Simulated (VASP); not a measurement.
# C in VASP: single point with PBEsol

Aim: the single point of C with PBEsol.

Program: VASP 6.6.1. These are calculated values, not measurements. Logs are shortened: lines on timing, memory, paths and dates and some standing lists are left out, and cuts for length are marked.

## Step 1: The cell of the first run

The cell holds a slab with vacuum, 20 atoms: a = 5.026 Å, b = 2.513 Å, c = 22.996 Å, α = 90.00°, β = 90.00°, γ = 90.00°.

## Step 2: Single point, PBEsol

Input file INCAR:

```
SYSTEM = C
PREC = Accurate
ENCUT = 520
EDIFF = 1E-6
ISMEAR = -1
SIGMA = 0.05
LREAL = .False.
LASPH = .True.
NELM = 120
ALGO = Normal
ISIF = 2
LWAVE = .False.
LCHARG = .False.
LDIPOL = .True.
IDIPOL = 3
DIPOL = 0.5 0.5 0.500
GGA = PS
NBANDS = 56
GGA_COMPAT = .False.
NELMDL = -8
```

Input file KPOINTS:

```
regular mesh
0
Gamma
  6 11 1
  0 0 0
```

Input file POSCAR:

```
C
1.0
    5.0258452082      0.0000000000      0.0000000000
    0.0000000000      2.5129226041      0.0000000000
    0.0000000000      0.0000000000     22.9960707628
C
20
Direct
    0.5000000000      0.5000000000      0.3261426736
    0.0000000000      0.5000000000      0.3261426736
    0.5000000000      0.0000000000      0.3647776350
    0.0000000000      0.0000000000      0.3647776350
    0.7500000000      0.0000000000      0.4034125964
    0.2500000000      0.0000000000      0.4034125964
    0.7500000000      0.5000000000      0.4420475579
    0.2500000000      0.5000000000      0.4420475579
    0.0037835008      0.5000092453      0.4807232510
    0.4962141274      0.5000065226      0.4807267062
    0.0043450014      0.0000073597      0.5193083819
    0.4956563224      0.0000042173      0.5193138305
    0.2499661912      0.0000037852      0.5615006800
    0.7500114539     -0.0000054035      0.5547674069
    0.2499766406      0.4999916585      0.6024747755
    0.7499853654      0.4999858097      0.5910645826
    0.5178148033      0.4999925932      0.6371729755
   -0.0178638424      0.4999828535      0.6371772325
    0.6128763877     -0.0000192107      0.6665502309
   -0.1129446678     -0.0000125814      0.6665437170
```

Potentials or basis: VASP PAW PBE potentials, release 64 (C).

The run is started by

```sh
$ cat potpaw_PBE.64/C/POTCAR > POTCAR
$ mpirun -np 1 vasp_std > vasp.out
```

OUTCAR:

```text
SYSTEM = C
   PREC = Accurate
   ENCUT = 520
   EDIFF = 1E-6
   ISMEAR = -1
   LREAL = .False.
   LASPH = .True.
   NELM = 120
   ISIF = 2
   GGA = PS
   NELMDL = -8

 ion  position               nearest neighbor table
   1  0.500  0.500  0.326-   3 1.54   3 1.54
   2  0.000  0.500  0.326-   4 1.54   4 1.54
   3  0.500  0.000  0.365-   1 1.54   5 1.54   6 1.54   1 1.54
   4  0.000  0.000  0.365-   2 1.54   5 1.54   6 1.54   2 1.54
   5  0.750  0.000  0.403-   3 1.54   4 1.54   7 1.54   7 1.54
   6  0.250  0.000  0.403-   3 1.54   4 1.54   8 1.54   8 1.54
   7  0.750  0.500  0.442-   5 1.54   5 1.54   9 1.55  10 1.56
   8  0.250  0.500  0.442-   9 1.52  10 1.52   6 1.54   6 1.54
[... 8 lines left out ...]
  17  0.518  0.500  0.637-  19 1.50  19 1.50  15 1.56  16 1.58
  18  0.982  0.500  0.637-  20 1.50  20 1.50  15 1.56  16 1.58
  19  0.613  1.000  0.667-  20 1.38  17 1.50  17 1.50
  20  0.887  1.000  0.667-  19 1.38  18 1.50  18 1.50

  LATTYP: Found a simple orthorhombic cell.
 ALAT       =     2.5129226041
 B/A-ratio  =     2.0000000000
 C/A-ratio  =     9.1511257550

  Lattice vectors:

 A1 = (   0.0000000000,  -2.5129226041,   0.0000000000)
 A2 = (   5.0258452082,   0.0000000000,   0.0000000000)
 A3 = (   0.0000000000,   0.0000000000,  22.9960707628)

Analysis of symmetry for initial positions (statically):
=====================================================================
 Subroutine PRICEL returns:
 Original cell was already a primitive cell.

 Routine SETGRP: Setting up the symmetry group for a
 simple orthorhombic supercell.

 Subroutine GETGRP returns: Found  1 space group operations
 (whereof  1 operations were pure point group operations)
 out of a pool of  8 trial point group operations.

The static configuration has the point symmetry C_1 .

Analysis of symmetry for dynamics (positions and initial velocities):
=====================================================================
 Subroutine PRICEL returns:
 Original cell was already a primitive cell.

 Routine SETGRP: Setting up the symmetry group for a
 simple orthorhombic supercell.

 Subroutine GETGRP returns: Found  1 space group operations
 (whereof  1 operations were pure point group operations)
 out of a pool of  8 trial point group operations.

The dynamic configuration has the point symmetry C_1 .

 Subroutine INISYM returns: Found  1 space group operations
 (whereof  1 operations are pure point group operations),
 and found     1 'primitive' translations

----------------------------------------------------------------------------------------

                                     Primitive cell

  volume of cell :     290.4303

  direct lattice vectors                    reciprocal lattice vectors
     5.025845208  0.000000000  0.000000000     0.198971508  0.000000000  0.000000000
     0.000000000  2.512922604  0.000000000     0.000000000  0.397943016  0.000000000
     0.000000000  0.000000000 22.996070763     0.000000000  0.000000000  0.043485690

  length of vectors
     5.025845208  2.512922604 22.996070763     0.198971508  0.397943016  0.043485690

  position of ions in fractional coordinates (direct lattice)
     0.500000000  0.500000000  0.326142674
     0.000000000  0.500000000  0.326142674
     0.500000000  0.000000000  0.364777635
     0.000000000  0.000000000  0.364777635
     0.750000000  0.000000000  0.403412596
     0.250000000  0.000000000  0.403412596
[... 12 lines left out ...]
     0.612876388  0.999980789  0.666550231
     0.887055332  0.999987419  0.666543717

  ion indices of the primitive-cell ions
   primitive index   ion index
                 1           1
                 2           2
                 3           3
                 4           4
                 5           5
                 6           6
[... 12 lines left out ...]
                19          19
                20          20

----------------------------------------------------------------------------------------

 KPOINTS: regular mesh

Automatic generation of k-mesh.
 Grid dimensions read from file:
 generate k-points for:    6   11    1

 Generating k-lattice:

  Cartesian coordinates                     Fractional coordinates (reciprocal lattice)
     0.033161918  0.000000000  0.000000000     0.166666667  0.000000000  0.000000000
     0.000000000  0.036176638  0.000000000     0.000000000  0.090909091  0.000000000
     0.000000000  0.000000000  0.043485690     0.000000000  0.000000000  1.000000000

  Length of vectors
     0.033161918  0.036176638  0.043485690

  Shift w.r.t. Gamma in fractional coordinates (k-lattice)
     0.000000000  0.000000000  0.000000000

 Subroutine IBZKPT returns following result:
 ===========================================

 Found     34 irreducible k-points:

 Following reciprocal coordinates:
            Coordinates               Weight
  0.000000  0.000000  0.000000      1.000000
  0.166667  0.000000  0.000000      2.000000
  0.333333  0.000000  0.000000      2.000000
  0.500000  0.000000  0.000000      1.000000
  0.000000  0.090909  0.000000      2.000000
  0.166667  0.090909  0.000000      2.000000
[... 16 lines left out ...]
  0.000000  0.363636  0.000000      2.000000
  0.166667  0.363636  0.000000      2.000000
 [... further k-points ...]
   k-points           NKPTS =     34   k-points in BZ     NKDIM =     34   number of bands    NBANDS=     56
   number of dos      NEDOS =    301   number of ions     NIONS =     20
   total plane-waves  NPLWV = 144000
   dimension x,y,z NGX =    40 NGY =   20 NGZ =  180
   dimension x,y,z NGXF=    80 NGYF=   40 NGZF=  360
   ions per type =              20
   NGX,Y,Z   is equivalent  to a cutoff of  13.23, 13.23, 13.01 a.u.
   NGXF,Y,Z  is equivalent  to a cutoff of  26.46, 26.46, 26.03 a.u.
 SYSTEM =  C
   PREC   = accura    normal or accurate (medium, high low for compatibility)
   ISTART =      0    job   : 0-new  1-cont  2-samecut
   ICHARG =      2    charge: 1-file 2-atom 10-const
   ISPIN  =      1    spin polarized calculation?
   LNONCOLLINEAR =      F non collinear calculations
   LSORBIT =      F    spin-orbit coupling
   LASPH  =      T    aspherical Exc in radial PAW
   ENCUT  =  520.0 eV  38.22 Ry    6.18 a.u.   9.34  4.67 42.76*2*pi/ulx,y,z
   NELM   =    120;   NELMIN=  2; NELMDL= -8     # of ELM steps
   EDIFF  = 0.1E-05   stopping-criterion for ELM
   LREAL  =      F    real-space projection
[... 7 lines left out ...]
   TEBEG  =    0.0;   TEEND  =   0.0 temperature during run
   PSTRESS=    0.0 pullay stress
   NELECT =      80.0000    total number of electrons
   NUPDOWN=      -1.0000    fix difference up-down
   EMIN   =  10.00;   EMAX   =-10.00  energy-range for DOS
   EFERMI =   0.00;   METHOD = LEGACY
   ISMEAR =    -1;   SIGMA  =   0.05  broadening in eV -4-tet -1-fermi 0-gaus
   EFERMI_NEDOS =   21; number of points for ismear=-14 and -15
   IALGO  =     38    algorithm
   IMIX   =      4    mixing-type and parameters
     AMIX     =   0.40;   BMIX     =  1.00
     AMIX_MAG =   1.60;   BMIX_MAG =  1.00
  volume/ion in A,a.u.               =      14.52        98.00
  Fermi-wavevector in a.u.,A,eV,Ry     =   1.065183  2.012904 15.437370  1.134615
  Thomas-Fermi vector in A             =   2.200726
   LORBIT       =      0    0 simple, 1 ext, 2 COOP (PROOUT), +10 PAW based schemes
   GGA     = PS    functional components
   LHFCALC =     F    Hartree Fock is set to
   AEXX    =    0.0000 exact exchange contribution
   IVDW    =     0    specifies the selected vdW correction
   LEPSILON=     F    determine dielectric tensor
   LRPA    =     F    only Hartree local field effects (RPA)
 non-spin polarized calculation
  energy-cutoff  :      520.00
  volume of cell :      290.43
 maximum number of plane-waves:      7875
 NGX is ok and might be reduce to    40

 dipolmoment           0.000000      0.000000      0.007682 electrons x Angstroem

 number of electron      80.0000007 magnetization

 dipolmoment           0.000000      0.000000     -0.142824 electrons x Angstroem

 Free energy of the ion-electron system (eV)
  ---------------------------------------------------
  ext. energy  EPLUGINS =         0.00000000
  ---------------------------------------------------
  free energy    TOTEN  =      -181.18454422 eV

  energy without entropy =     -181.16755633  energy(sigma->0) =     -181.17605028

 E-fermi :  -0.1569     XC(G=0):  -6.1005

 val. band max:       -0.2407531153   @ k =  -0.1667   0.0909   0.0000
 cond. band min:      -0.1527610291   @ k =   0.0000   0.0909   0.0000
 fundamental gap:      0.0879920862
 Fermi energy:        -0.1568628565

 k-point     1 :       0.0000    0.0000    0.0000
  band No.  band energies     occupation
      1     -21.7880      2.00000
      2     -20.8591      2.00000
      3     -19.3185      2.00000
      4     -17.2892      2.00000
      5     -17.1468      2.00000
      6     -17.0760      2.00000
[... 44 lines left out ...]
     51       6.1884      0.00000
     52       6.2823      0.00000

 k-point     2 :       0.1667    0.0000    0.0000
  band No.  band energies     occupation
      1     -21.6724      2.00000
      2     -20.7591      2.00000
      3     -19.2450      2.00000
      4     -18.4260      2.00000
      5     -17.5187      2.00000
      6     -16.9176      2.00000
[... 44 lines left out ...]
     51       6.3052      0.00000
     52       6.5348      0.00000
[... 1153 lines left out ...]
     51       7.5299      0.00000
     52       7.6095      0.00000

 k-point    24 :       0.1667    0.3636    0.0000
  band No.  band energies     occupation
      1     -19.2494      2.00000
      2     -18.3722      2.00000
      3     -16.9599      2.00000
      4     -16.0987      2.00000
      5     -15.3938      2.00000
      6     -15.0431      2.00000
[... 44 lines left out ...]
     51       7.6135      0.00000
     52       7.8422      0.00000

 [... further k-points ...]

 [bands above 52 left out]

------------------------ aborting loop because EDIFF is reached ----------------------------------------

 vacuum level on the upper side and lower side of the slab       (xc-potential included)        -1.133         0.837

  FORCE on cell =-STRESS in cart. coord.  units (eV):
  Direction    XX          YY          ZZ          XY          YZ          ZX
  --------------------------------------------------------------------------------------
  -------------------------------------------------------------------------------------
  Total      -11.2903813      3.9171331     -3.3653718      0.0001846      0.0019018      0.0045940
  in kB      -62.2841201     21.6091186    -18.5652915      0.0010185      0.0104913      0.0253432
  external PRESSURE =     -19.7467643 kB  Pullay stress =       0.0000000 kB

 VOLUME and BASIS-vectors are now :
 -----------------------------------------------------------------------------
  energy-cutoff  :      520.00
  volume of cell :      290.43
      direct lattice vectors                 reciprocal lattice vectors
     5.025845208  0.000000000  0.000000000     0.198971508  0.000000000  0.000000000
     0.000000000  2.512922604  0.000000000     0.000000000  0.397943016  0.000000000
     0.000000000  0.000000000 22.996070763     0.000000000  0.000000000  0.043485690

 POSITION                                       TOTAL-FORCE (eV/Angst)
 -----------------------------------------------------------------------------------
      2.51292      1.25646      7.50000        -0.007952      0.000007      2.222346
      0.00000      1.25646      7.50000         0.007950      0.000007      2.222316
      2.51292      0.00000      8.38845        -0.003875      0.000018     -2.402213
      0.00000      0.00000      8.38845         0.003890      0.000006     -2.402172
      3.76938      0.00000      9.27690        -0.000284      0.000010      0.327116
      1.25646      0.00000      9.27690         0.000266      0.000016      0.185718
[... 12 lines left out ...]
      3.08022      2.51287     15.32804        -0.074027      0.001064      0.041294
      4.45820      2.51289     15.32789         0.073679     -0.000488      0.045833
 -----------------------------------------------------------------------------------
    total drift:                                0.000004      0.000002      0.000487

  FREE ENERGIE OF THE ION-ELECTRON SYSTEM (eV)
  ---------------------------------------------------
  free  energy   TOTEN  =      -181.1845442199 eV

  energy  without entropy=     -181.1675563330  energy(sigma->0) =     -181.17605028

 vacuum level on the upper side and lower side of the slab         5.337         7.308
```

Wall time 52 min (1 thread of Oxide Virtual Turin-like, shared host); peak memory 0.55 GiB.

What came out:

```
Free energy            : -181.1845 eV
Largest force          : 2.402 eV/Å
Band gap on the k mesh : zero (bands 40 and 41 overlap by 0.19 eV)
```

Forces in eV/Å, atoms in the order of the input:
```
C   -0.008  0.000  2.222
C    0.008  0.000  2.222
C   -0.004  0.000 -2.402
C    0.004  0.000 -2.402
C    0.000  0.000  0.327
C    0.000  0.000  0.186
C    0.000  0.000  0.228
C    0.000  0.000 -0.490
C   -0.004  0.000  0.002
C    0.004  0.000  0.001
C    0.012  0.000  0.001
C   -0.015  0.000 -0.001
C    0.005 -0.001  0.004
C   -0.003  0.000  0.005
C   -0.001  0.000  0.009
C    0.001  0.001 -0.011
C   -0.056 -0.001  0.008
C    0.057  0.001  0.005
C   -0.074  0.001  0.041
C    0.074  0.000  0.046
```

Caveat: the PAW data sets were made with another functional, which shifts forces and pressure a little.

The gap in the log of VASP goes by the Fermi energy; the results here count the filled bands.